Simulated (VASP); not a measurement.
# WO (R3m) in VASP: single point with PBE

Aim: the single point of WO with PBE.

Everything below comes from runs of VASP 6.6.1. Logs are shortened: lines on timing, memory, paths and dates and some standing lists are left out, and cuts for length are marked.

## (1) The cell of the first run

The structure is trigonal, space group R3m (No. 160). Conventional cell: a = 3.253 Å, b = 3.253 Å, c = 7.967 Å, α = 90.00°, β = 90.00°, γ = 120.00°. Within 2.3 Å of W (site symmetry 3m) lie 4 O at 1.75 to 2.08 Å. Within 2.3 Å of O (site symmetry 3m) lie 4 W at 1.75 to 2.08 Å.

## (2) Single point, PBE

Input file INCAR:

```
  ALGO = Normal
  EDIFF = 1E-6
  ENCUT = 600
  GGA = PE
  GGA_COMPAT = F
  ISIF = 2
  ISMEAR = -1
  LASPH = T
  LCHARG = F
  LREAL = F
  LWAVE = F
  NBANDS = 17
  NELM = 120
  PREC = Accurate
  SIGMA = 0.05
```

Input file KPOINTS:

```
k-points
0
Gamma
  3 3 3
```

Input file POSCAR:

```
WO
1.0
    0.0000000000      2.3000000000      2.3000000000
    2.3000000000      0.0000000000      2.3000000000
    2.3000000000      2.3000000000      0.0000000000
W O
1 1
Direct
    0.0000000000      0.0000000000      0.0000000000
    0.2196441241      0.2196441241      0.2196441241
```

Potentials or basis: VASP PAW PBE potentials, release 64 (W_sv, O).

The run is started by

```
> cat potpaw_PBE.64/W_sv/POTCAR potpaw_PBE.64/O/POTCAR > POTCAR
> mpirun -np 1 vasp_std > vasp.out
```

OUTCAR:

```text
EDIFF = 1E-6
   ENCUT = 600
   GGA = PE
   ISIF = 2
   ISMEAR = -1
   LASPH = T
   LREAL = F
   NELM = 120
   PREC = Accurate

 ion  position               nearest neighbor table
   1  0.000  0.000  0.000-   2 1.75   2 2.08   2 2.08   2 2.08
   2  0.220  0.220  0.220-   1 1.75   1 2.08   1 2.08   1 2.08

  LATTYP: Found a face centered cubic cell.
 ALAT       =     4.6000000000

  Lattice vectors:

 A1 = (   0.0000000000,   2.3000000000,   2.3000000000)
 A2 = (   2.3000000000,   0.0000000000,   2.3000000000)
 A3 = (   2.3000000000,   2.3000000000,   0.0000000000)

Analysis of symmetry for initial positions (statically):
=====================================================================
 Subroutine PRICEL returns:
 Original cell was already a primitive cell.

 Routine SETGRP: Setting up the symmetry group for a
 face centered cubic supercell.

 Subroutine GETGRP returns: Found  6 space group operations
 (whereof  6 operations were pure point group operations)
 out of a pool of 48 trial point group operations.

The static configuration has the point symmetry C_3v.

Analysis of symmetry for dynamics (positions and initial velocities):
=====================================================================
 Subroutine PRICEL returns:
 Original cell was already a primitive cell.

 Routine SETGRP: Setting up the symmetry group for a
 face centered cubic supercell.

 Subroutine GETGRP returns: Found  6 space group operations
 (whereof  6 operations were pure point group operations)
 out of a pool of 48 trial point group operations.

The dynamic configuration has the point symmetry C_3v.

 Subroutine INISYM returns: Found  6 space group operations
 (whereof  6 operations are pure point group operations),
 and found     1 'primitive' translations

----------------------------------------------------------------------------------------

                                     Primitive cell

  volume of cell :      24.3340

  direct lattice vectors                    reciprocal lattice vectors
     0.000000000  2.300000000  2.300000000    -0.217391304  0.217391304  0.217391304
     2.300000000  0.000000000  2.300000000     0.217391304 -0.217391304  0.217391304
     2.300000000  2.300000000  0.000000000     0.217391304  0.217391304 -0.217391304

  length of vectors
     3.252691193  3.252691193  3.252691193     0.376532784  0.376532784  0.376532784

  position of ions in fractional coordinates (direct lattice)
     0.000000000  0.000000000  0.000000000
     0.219644124  0.219644124  0.219644124

  ion indices of the primitive-cell ions
   primitive index   ion index
                 1           1
                 2           2

----------------------------------------------------------------------------------------

 KPOINTS: k-points

Automatic generation of k-mesh.
 Grid dimensions read from file:
 generate k-points for:    3    3    3

 Generating k-lattice:

  Cartesian coordinates                     Fractional coordinates (reciprocal lattice)
    -0.072463768  0.072463768  0.072463768     0.333333333  0.000000000  0.000000000
     0.072463768 -0.072463768  0.072463768     0.000000000  0.333333333  0.000000000
     0.072463768  0.072463768 -0.072463768     0.000000000  0.000000000  0.333333333

  Length of vectors
     0.125510928  0.125510928  0.125510928

  Shift w.r.t. Gamma in fractional coordinates (k-lattice)
     0.000000000  0.000000000  0.000000000

 Subroutine IBZKPT returns following result:
 ===========================================

 Found      6 irreducible k-points:

 Following reciprocal coordinates:
            Coordinates               Weight
  0.000000  0.000000  0.000000      1.000000
  0.333333  0.000000  0.000000      6.000000
  0.333333  0.333333  0.333333      2.000000
  0.333333  0.333333  0.000000      6.000000
 -0.333333  0.333333  0.000000      6.000000
  0.333333  0.333333 -0.333333      6.000000
   k-points           NKPTS =      6   k-points in BZ     NKDIM =      6   number of bands    NBANDS=     17
   number of dos      NEDOS =    301   number of ions     NIONS =      2
   total plane-waves  NPLWV =  21952
   dimension x,y,z NGX =    28 NGY =   28 NGZ =   28
   dimension x,y,z NGXF=    56 NGYF=   56 NGZF=   56
   ions per type =               1   1
   NGX,Y,Z   is equivalent  to a cutoff of  14.31, 14.31, 14.31 a.u.
   NGXF,Y,Z  is equivalent  to a cutoff of  28.62, 28.62, 28.62 a.u.
 SYSTEM =  unknown system
   PREC   = accura    normal or accurate (medium, high low for compatibility)
   ISTART =      0    job   : 0-new  1-cont  2-samecut
   ICHARG =      2    charge: 1-file 2-atom 10-const
   ISPIN  =      1    spin polarized calculation?
   LNONCOLLINEAR =      F non collinear calculations
   LSORBIT =      F    spin-orbit coupling
   LASPH  =      T    aspherical Exc in radial PAW
   ENCUT  =  600.0 eV  44.10 Ry    6.64 a.u.   6.50  6.50  6.50*2*pi/ulx,y,z
   NELM   =    120;   NELMIN=  2; NELMDL= -5     # of ELM steps
   EDIFF  = 0.1E-05   stopping-criterion for ELM
   LREAL  =      F    real-space projection
   EDIFFG = 0.1E-04   stopping-criterion for IOM
   NSW    =      0    number of steps for IOM
   IBRION =     -1    ionic relax: 0-MD 1-quasi-New 2-CG
   NFREE  =      0    steps in history (QN), initial steepest desc. (CG)
   ISIF   =      2    stress and relaxation
   ISYM   =      2    0-nonsym 1-usesym 2-fastsym
   POTIM  = 0.5000    time-step for ionic-motion
   TEBEG  =    0.0;   TEEND  =   0.0 temperature during run
   PSTRESS=    0.0 pullay stress
   NELECT =      20.0000    total number of electrons
   NUPDOWN=      -1.0000    fix difference up-down
   EMIN   =  10.00;   EMAX   =-10.00  energy-range for DOS
   EFERMI =   0.00;   METHOD = LEGACY
   ISMEAR =    -1;   SIGMA  =   0.05  broadening in eV -4-tet -1-fermi 0-gaus
   EFERMI_NEDOS =   21; number of points for ismear=-14 and -15
   IALGO  =     38    algorithm
   IMIX   =      4    mixing-type and parameters
     AMIX     =   0.40;   BMIX     =  1.00
     AMIX_MAG =   1.60;   BMIX_MAG =  1.00
  volume/ion in A,a.u.               =      12.17        82.11
  Fermi-wavevector in a.u.,A,eV,Ry     =   1.533488  2.897872 31.995255  2.351585
  Thomas-Fermi vector in A             =   2.640548
   LORBIT       =      0    0 simple, 1 ext, 2 COOP (PROOUT), +10 PAW based schemes
   GGA     = PE    functional components
   LHFCALC =     F    Hartree Fock is set to
   AEXX    =    0.0000 exact exchange contribution
   IVDW    =     0    specifies the selected vdW correction
   LEPSILON=     F    determine dielectric tensor
   LRPA    =     F    only Hartree local field effects (RPA)
 non-spin polarized calculation
  energy-cutoff  :      600.00
  volume of cell :       24.33
 maximum number of plane-waves:       869
 NGX is ok and might be reduce to    28
   NGX = 13   NGY = 13   NGZ = 13

 number of electron      19.9999999 magnetization

 Free energy of the ion-electron system (eV)
  ---------------------------------------------------
  ext. energy  EPLUGINS =         0.00000000
  ---------------------------------------------------
  free energy    TOTEN  =       -17.48825633 eV

  energy without entropy =      -17.45994599  energy(sigma->0) =      -17.47410116

 E-fermi :  10.1225     XC(G=0): -12.6708

 val. band max:       10.0894878392   @ k =   0.3333   0.0000   0.0000
 cond. band min:      10.2927634571   @ k =   0.3333   0.0000   0.0000
 fundamental gap:      0.2032756179
 Fermi energy:        10.1225408571

 k-point     1 :       0.0000    0.0000    0.0000
  band No.  band energies     occupation
      1     -64.9102      2.00000
      2     -29.5317      2.00000
      3     -28.9113      2.00000
      4     -28.9113      2.00000
      5     -13.0612      2.00000
      6       0.2854      2.00000
[... 9 lines left out ...]
     16      24.3147      0.00000
     17      24.3147      0.00000

 k-point     2 :       0.3333    0.0000    0.0000
  band No.  band energies     occupation
      1     -64.8947      2.00000
      2     -29.6691      2.00000
      3     -29.1639      2.00000
      4     -28.9486      2.00000
      5     -12.4876      2.00000
      6       0.5008      2.00000
[... 9 lines left out ...]
     16      24.9477      0.00000
     17      26.2065      0.00000

 k-point     3 :       0.3333    0.3333    0.3333
  band No.  band energies     occupation
      1     -64.8924      2.00000
      2     -29.9637      2.00000
      3     -28.9651      2.00000
      4     -28.9651      2.00000
      5     -12.0600      2.00000
      6       0.4190      2.00000
[... 9 lines left out ...]
     16      25.6075      0.00000
     17      25.6075      0.00000

 k-point     4 :       0.3333    0.3333    0.0000
  band No.  band energies     occupation
      1     -64.8888      2.00000
      2     -29.8090      2.00000
      3     -29.1197      2.00000
      4     -29.0285      2.00000
      5     -12.1560      2.00000
      6      -0.2362      2.00000
[... 9 lines left out ...]
     16      22.7045      0.00000
     17      23.0429      0.00000

 k-point     5 :      -0.3333    0.3333    0.0000
  band No.  band energies     occupation
      1     -64.8840      2.00000
      2     -29.7917      2.00000
      3     -29.1905      2.00000
      4     -29.0964      2.00000
      5     -12.0551      2.00000
      6       0.3553      2.00000
[... 9 lines left out ...]
     16      20.0726      0.00000
     17      25.7047      0.00000

 k-point     6 :       0.3333    0.3333   -0.3333
  band No.  band energies     occupation
      1     -64.8829      2.00000
      2     -29.9325      2.00000
      3     -29.1860      2.00000
      4     -29.0155      2.00000
      5     -11.8409      2.00000
      6       0.9318      2.00000
[... 9 lines left out ...]
     16      21.3288      0.00000
     17      24.1260      0.00000

------------------------ aborting loop because EDIFF is reached ----------------------------------------

  FORCE on cell =-STRESS in cart. coord.  units (eV):
  Direction    XX          YY          ZZ          XY          YZ          ZX
  --------------------------------------------------------------------------------------
  -------------------------------------------------------------------------------------
  Total        5.0239091      5.0239091      5.0239091      4.8095393      4.8095393      4.8095393
  in kB      330.7797002    330.7797002    330.7797002    316.6653598    316.6653598    316.6653598
  external PRESSURE =     330.7797002 kB  Pullay stress =       0.0000000 kB

 VOLUME and BASIS-vectors are now :
 -----------------------------------------------------------------------------
  energy-cutoff  :      600.00
  volume of cell :       24.33
      direct lattice vectors                 reciprocal lattice vectors
     0.000000000  2.300000000  2.300000000    -0.217391304  0.217391304  0.217391304
     2.300000000  0.000000000  2.300000000     0.217391304 -0.217391304  0.217391304
     2.300000000  2.300000000  0.000000000     0.217391304  0.217391304 -0.217391304

 POSITION                                       TOTAL-FORCE (eV/Angst)
 -----------------------------------------------------------------------------------
      0.00000      0.00000      0.00000        -2.959907     -2.959907     -2.959907
      1.01036      1.01036      1.01036         2.959907      2.959907      2.959907
 -----------------------------------------------------------------------------------
    total drift:                                0.000321      0.000321      0.000321

  FREE ENERGIE OF THE ION-ELECTRON SYSTEM (eV)
  ---------------------------------------------------
  free  energy   TOTEN  =       -17.4882563323 eV

  energy  without entropy=      -17.4599459940  energy(sigma->0) =      -17.47410116
```

It took 5.7 s on 1 thread of Intel Xeon 6975P-C, shared host; peak memory 0.16 GiB.

What came out:

```
Free energy            : -17.4883 eV
Pressure               : 33.1 GPa
Largest force          : 5.127 eV/Å
Band gap on the k mesh : zero (band 10 reaches 10.71 eV, above the bottom of band 11 at 9.20 eV)
```

Forces in eV/Å, atoms in the order of the input:
```
W   -2.960 -2.960 -2.960
O    2.960  2.960  2.960
```

Caveat: the k points lie up to 0.79 Å⁻¹ apart; spin-orbit coupling is left out, which moves the levels of the heavy elements; forces of over 1 eV/Å act on the atoms, so gaps and moduli don't describe the material at rest.
